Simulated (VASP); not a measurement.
# MnO (Fm-3m) in VASP: further runs

MnO is run at these levels: PBEsol, RPBE, revPBE, RPBE+D4, r2SCAN; tasks: relaxation of cell and atoms, single point.

Everything below comes from runs of VASP 6.6.1. Logs are shortened: lines on timing, memory, paths and dates and some standing lists are left out, and cuts for length are marked.

### Step 1. The cell of the first run

It takes space group Fm-3m (No. 225, cubic). The conventional cell has a = 4.448 Å, b = 4.448 Å, c = 4.448 Å, α = 90.00°, β = 90.00°, γ = 90.00°. Within 2.9 Å of Mn (site symmetry m-3m) lie 6 O at 2.22 Å. Within 2.9 Å of O (site symmetry m-3m) lie 6 Mn at 2.22 Å.

### Step 2. Relaxation of cell and atoms, PBEsol, collinear spin, ferromagnetic start

The input, INCAR:

```
PREC     = Accurate       # precision mode
ENCUT    = 600            # plane-wave cutoff, eV
EDIFF    = 1E-6           # SCF threshold, eV
ISMEAR   = -1             # smearing method
SIGMA    = 0.05           # smearing width, eV
LREAL    = False          # projectors in reciprocal space
LASPH    = True           # aspherical terms in the spheres
NELM     = 150            # most SCF steps
ALGO     = Normal         # electronic algorithm
ISIF     = 3              # what is computed and relaxed
LWAVE    = False          # write WAVECAR
LCHARG   = False          # write CHGCAR
ISPIN    = 2              # spin polarisation
MAGMOM   = 4 0            # initial moments
LORBIT   = 11             # projections on sites
LMAXMIX  = 4              # l up to which the mixer works
GGA      = PS             # functional
IBRION   = 2              # ionic algorithm
NSW      = 60             # ionic steps
EDIFFG   = -0.01          # ionic threshold
```

The input, KPOINTS:

```
regular mesh
0
Gamma
  10 10 10
```

The input, POSCAR:

```
MnO
1.0
    0.0000000000      2.2239077028      2.2239077028
    2.2239077028      0.0000000000      2.2239077028
    2.2239077028      2.2239077028      0.0000000000
Mn O
1 1
Direct
    0.0000000000      0.0000000000      0.0000000000
    0.5000000000      0.5000000000      0.5000000000
```

Potentials or basis: VASP PAW PBE potentials, release 64 (Mn_pv, O).

Command:

```sh
cat potpaw_PBE.64/Mn_pv/POTCAR potpaw_PBE.64/O/POTCAR > POTCAR
mpirun -np 1 vasp_std > vasp.out
```

OUTCAR:

```text
PREC = Accurate
   ENCUT = 600
   EDIFF = 1E-6
   ISMEAR = -1
   LREAL = False
   LASPH = True
   NELM = 150
   ISIF = 3
   ISPIN = 2
   LORBIT = 11
   GGA = PS
   IBRION = 2
   NSW = 60
   EDIFFG = -0.01

 ion  position               nearest neighbor table
   1  0.000  0.000  0.000-   2 2.22   2 2.22   2 2.22   2 2.22   2 2.22   2 2.22
   2  0.500  0.500  0.500-   1 2.22   1 2.22   1 2.22   1 2.22   1 2.22   1 2.22

  LATTYP: Found a face centered cubic cell.
 ALAT       =     4.4478154056

  Lattice vectors:

 A1 = (   0.0000000000,   2.2239077028,   2.2239077028)
 A2 = (   2.2239077028,   0.0000000000,   2.2239077028)
 A3 = (   2.2239077028,   2.2239077028,   0.0000000000)

Analysis of symmetry for initial positions (statically):
=====================================================================
 Subroutine PRICEL returns:
 Original cell was already a primitive cell.

 Routine SETGRP: Setting up the symmetry group for a
 face centered cubic supercell.

 Subroutine GETGRP returns: Found 48 space group operations
 (whereof 48 operations were pure point group operations)
 out of a pool of 48 trial point group operations.

The static configuration has the point symmetry O_h .

Analysis of symmetry for dynamics (positions and initial velocities):
=====================================================================
 Subroutine PRICEL returns:
 Original cell was already a primitive cell.

 Routine SETGRP: Setting up the symmetry group for a
 face centered cubic supercell.

 Subroutine GETGRP returns: Found 48 space group operations
 (whereof 48 operations were pure point group operations)
 out of a pool of 48 trial point group operations.

The dynamic configuration has the point symmetry O_h .

Analysis of structural, dynamic, and magnetic symmetry:
=====================================================================
 Subroutine PRICEL returns:
 Original cell was already a primitive cell.

 Routine SETGRP: Setting up the symmetry group for a
 face centered cubic supercell.

 Subroutine GETGRP returns: Found 48 space group operations
 (whereof 48 operations were pure point group operations)
 out of a pool of 48 trial point group operations.

The overall configuration has the point symmetry O_h .

 Subroutine INISYM returns: Found 48 space group operations
 (whereof 48 operations are pure point group operations),
 and found     1 'primitive' translations

----------------------------------------------------------------------------------------

                                     Primitive cell

  volume of cell :      21.9979

[... 122 lines left out ...]
  volume of cell :       22.00
 maximum number of plane-waves:       754
 NGX is ok and might be reduce to    28
   NGX = 13   NGY = 13   NGZ = 13

--------------------------------------- Ionic step        1  -------------------------------------------

 number of electron      18.9999997 magnetization       4.7663152

 Free energy of the ion-electron system (eV)
  ---------------------------------------------------
  ext. energy  EPLUGINS =         0.00000000
  ---------------------------------------------------
  free energy    TOTEN  =       -17.21816716 eV

  energy without entropy =      -17.20944399  energy(sigma->0) =      -17.21380557

------------------------ aborting loop because EDIFF is reached ----------------------------------------

  FORCE on cell =-STRESS in cart. coord.  units (eV):
  Direction    XX          YY          ZZ          XY          YZ          ZX
  --------------------------------------------------------------------------------------
  -------------------------------------------------------------------------------------
  Total       -0.9748704     -0.9748704     -0.9748704      0.0000000      0.0000000     -0.0000000
  in kB      -71.0030816    -71.0030816    -71.0030816      0.0000000      0.0000000     -0.0000000
  external PRESSURE =     -71.0030816 kB  Pullay stress =       0.0000000 kB
[... 59 lines left out ...]
--------------------------------------- Ionic step        3  -------------------------------------------

 number of electron      19.0000002 magnetization       4.4572951

 Free energy of the ion-electron system (eV)
  ---------------------------------------------------
  ext. energy  EPLUGINS =         0.00000000
  ---------------------------------------------------
  free energy    TOTEN  =       -17.25913184 eV

  energy without entropy =      -17.24920153  energy(sigma->0) =      -17.25416669

 E-fermi :   8.4471     XC(G=0): -12.5770

 val. band max:        8.4231471536   @ k =   0.4000   0.2000   0.0000
 cond. band min:       8.4845700280   @ k =   0.5000   0.3000   0.1000
 fundamental gap:      0.0614228744
 Fermi energy:         8.4470688295

 spin component 1

 k-point     1 :       0.0000    0.0000    0.0000
  band No.  band energies     occupation
      1     -41.7400      1.00000
      2     -41.7400      1.00000
      3     -41.7400      1.00000
      4     -12.5587      1.00000
      5       4.2099      1.00000
      6       4.2099      1.00000
      7       4.2099      1.00000
      8       5.1225      1.00000
      9       5.1225      1.00000
     10       5.1225      1.00000
     11       5.7067      1.00000
     12       5.7067      1.00000
     13       8.1845      0.99479
     14      22.4427      0.00000
[... 403 lines left out ...]
      4     -11.5862      1.00000
      5       0.5526      1.00000
      6       2.6079      1.00000
      7       2.8910      1.00000
      8       4.5177      1.00000
      9       6.2664      1.00000
     10       6.5489      1.00000
     11       6.6803      1.00000
     12       7.1732      1.00000
     13      13.6351      0.00000
     14      17.6561      0.00000
     15      18.9643      0.00000

 [... further k-points ...]

 spin component 2

 k-point     1 :       0.0000    0.0000    0.0000
  band No.  band energies     occupation
      1     -37.3863      1.00000
      2     -37.3863      1.00000
      3     -37.3863      1.00000
      4     -12.1207      1.00000
      5       4.5989      1.00000
      6       4.5989      1.00000
      7       4.5989      1.00000
      8       8.7785      0.00132
      9       8.7785      0.00132
     10       8.7785      0.00132
     11       9.3557      0.00000
     12       9.5043      0.00000
     13       9.5043      0.00000
     14      23.0311      0.00000
[... 444 lines left out ...]
  FREE ENERGIE OF THE ION-ELECTRON SYSTEM (eV)
  ---------------------------------------------------
  free  energy   TOTEN  =       -17.2591318428 eV

  energy  without entropy=      -17.2492015282  energy(sigma->0) =      -17.25416669

 reached required accuracy - stopping structural energy minimisation

 total charge

# of ion       s       p       d       tot
------------------------------------------
    1        0.219   6.206   5.028  11.453
    2        1.554   3.419   0.000   4.973
--------------------------------------------------
tot          1.773   9.625   5.028  16.425

 magnetization (x)

# of ion       s       p       d       tot
------------------------------------------
    1        0.032   0.026   4.025   4.083
    2        0.031   0.142   0.000   0.173
--------------------------------------------------
tot          0.063   0.168   4.025   4.256
```

OSZICAR:

```text
N       E                     dE             d eps       ncg     rms          rms(c)
DAV:   1     0.169991499037E+03    0.16999E+03   -0.12069E+04  2828   0.164E+03
DAV:   2    -0.110221828646E+02   -0.18101E+03   -0.17102E+03  3100   0.410E+02
[... 26 lines left out ...]
DAV:   1    -0.172798943465E+02   -0.21300E-01   -0.35099E-01  2820   0.884E+00    0.149E+00
DAV:   2    -0.172589544495E+02    0.20940E-01   -0.52115E-02  2827   0.341E+00    0.115E+00
DAV:   3    -0.172593280770E+02   -0.37363E-03   -0.47211E-03  2848   0.731E-01    0.389E-01
DAV:   4    -0.172592508479E+02    0.77229E-04   -0.16259E-04  2834   0.164E-01    0.187E-01
DAV:   5    -0.172591609504E+02    0.89898E-04   -0.12752E-04  2953   0.119E-01    0.897E-02
DAV:   6    -0.172591322353E+02    0.28715E-04   -0.24585E-05  2890   0.679E-02    0.264E-02
DAV:   7    -0.172591318428E+02    0.39249E-06   -0.48488E-06  3107   0.291E-02
   3 F= -.17259132E+02 E0= -.17254167E+02  d E =-.409647E-01  mag=     4.4573
```

CONTCAR:

```text
MnO
   1.00000000000000
     0.0000000000000000    2.1650717288995596    2.1650717288995596
     2.1650717288995596    0.0000000000000000    2.1650717288995596
     2.1650717288995596    2.1650717288995596    0.0000000000000000
  Mn              O
     1     1
Direct
     0.0000000000000000    0.0000000000000000    0.0000000000000000
     0.5000000000000000    0.5000000000000000    0.5000000000000000

  0.00000000E+00  0.00000000E+00  0.00000000E+00
  0.00000000E+00  0.00000000E+00  0.00000000E+00
```

Run time: 98 s. Hardware: 1 thread of Intel Xeon 6975P-C, shared host; peak memory 0.2 GiB.

What came out:

```yaml
Free_energy: -17.2591 eV
Relaxed_volume: 10.15 Å³/atom
Relaxed_cell: a = 3.062 Å, b = 3.062 Å, c = 3.062 Å, α = 60.00°, β = 60.00°, γ = 60.00°
Space_group_after_relaxing_to_0.05_Å: Fm-3m (No. 225)
Energy_gained_by_relaxing: 20.5 meV/atom
Ionic_steps: 3
Pressure_after_relaxing: -0.1 GPa
Net_moment: 4.46 μB per cell
Site_moments: Mn +4.08; O +0.17 μB
Valence_electrons_inside_the_program's_atomic_spheres: Mn 11.45; O 4.97
```

Step by step:
```tsv
step	energy change (eV)	largest force (eV/Å)	pressure (GPa)	volume (Å³)
1	0.0000	0.0000	-7.10	22.00
2	-0.0404	0.0000	-0.98	20.48
3	-0.0410	0.0000	-0.06	20.30
```

Final structure:
```yaml
crystal:
  lattice:
    - [0.00000, 2.16507, 2.16507]
    - [2.16507, 0.00000, 2.16507]
    - [2.16507, 2.16507, 0.00000]
  atoms:
    - { symbol: Mn, position: [0.00000, 0.00000, 0.00000] }
    - { symbol: O, position: [0.50000, 0.50000, 0.50000] }
```

Caveat: the PAW data sets were made with another functional, which shifts forces and pressure a little; a cell with one magnetic atom can't hold antiferromagnetic order, which such compounds often take; semilocal functionals often make such compounds metallic where correlation or magnetic order opens a gap, which also shifts bond lengths. With open d or f shells a metallic result of PBEsol can be an artefact of self-interaction; +U or a hybrid may open a gap.

### Step 3. Relaxation of cell and atoms, RPBE, collinear spin, ferromagnetic start

The input, INCAR:

```
ALGO = Normal
EDIFF = 1E-6
EDIFFG = -0.01
ENCUT = 600
GGA = RP
IBRION = 2
ISIF = 3
ISMEAR = -1
ISPIN = 2
LASPH = T
LCHARG = F
LMAXMIX = 4
LORBIT = 11
LREAL = F
LWAVE = F
MAGMOM = 4 0
NELM = 150
NSW = 60
PREC = Accurate
SIGMA = 0.05
```

The input, KPOINTS:

```
k-points
0
Gamma
  10 10 10
```

POSCAR is that of step 2.

Potentials or basis: VASP PAW PBE potentials, release 64 (Mn_pv, O).

Command:

```sh
cat potpaw_PBE.64/Mn_pv/POTCAR potpaw_PBE.64/O/POTCAR > POTCAR
mpirun -np 1 vasp_std > vasp.out
```

It took 79 s on 1 thread of Intel Xeon 6975P-C, shared host; peak memory 0.2 GiB.

Results (log left out):

- Free energy: -15.7288 eV
- Relaxed volume: 11.56 Å³/atom
- Relaxed cell: a = 3.198 Å, b = 3.198 Å, c = 3.198 Å, α = 60.00°, β = 60.00°, γ = 60.00°
- Space group after relaxing (to 0.05 Å): Fm-3m (No. 225)
- Energy gained by relaxing: 9.6 meV/atom
- Ionic steps: 3
- Pressure after relaxing: 0.0 GPa
- Net moment: 4.92 μB per cell
- Site moments: Mn +4.46; O +0.20 μB
- Valence electrons inside the program's atomic spheres: Mn 11.29; O 4.97

The path:
```csv
step,energy change (eV),largest force (eV/Å),pressure (GPa),volume (Å³)
1,0.0000,0.0000,5.57,22.00
2,-0.0191,0.0000,-0.49,23.24
3,-0.0192,0.0000,-0.01,23.13
```

Final structure:
```
Mn O
1.0
     0.00000    2.26140    2.26140
     2.26140    0.00000    2.26140
     2.26140    2.26140    0.00000
Mn O
1 1
Direct
  0.00000 0.00000 0.00000
  0.50000 0.50000 0.50000
```

Levels at points of the mesh, in eV from the Fermi level:
Spin up:
| k point | band 8 | band 9 | band 10 | band 11 | band 12 | band 13 | band 14 | band 15 |
| --- | --- | --- | --- | --- | --- | --- | --- | --- |
| (0.00, 0.00, 0.00) | -3.21 | -3.21 | -3.21 | -2.72 | -2.72 | -0.68 | 13.85 | 15.96 |
| (0.50, 0.00, 0.00) | -2.41 | -2.41 | -1.96 | 0.06 | 0.06 | 3.43 | 7.40 | 11.62 |
| (0.50, 0.50, 0.00) | -4.09 | -2.34 | -2.17 | -2.17 | -2.07 | 4.74 | 7.64 | 10.15 |
Spin down:
```tsv
k point	band 3	band 4	band 5	band 6	band 7	band 8	band 9	band 10	band 11	band 12
(0.00, 0.00, 0.00)	-45.65	-19.42	-3.06	-3.06	-3.06	0.80	1.04	1.04	1.04	1.58
(0.50, 0.00, 0.00)	-45.66	-18.59	-6.83	-4.42	-4.42	2.10	2.16	2.16	3.65	3.65
(0.50, 0.50, 0.00)	-45.68	-18.60	-5.96	-3.99	-3.99	-0.40	2.12	2.23	2.55	2.55
```

Caveat: the PAW data sets were made with another functional, which shifts forces and pressure a little; a cell with one magnetic atom can't hold antiferromagnetic order, which such compounds often take; semilocal functionals often make such compounds metallic where correlation or magnetic order opens a gap, which also shifts bond lengths. With open d or f shells a metallic result of RPBE can be an artefact of self-interaction; +U or a hybrid may open a gap.

(Part 1 of 3 ends here.)
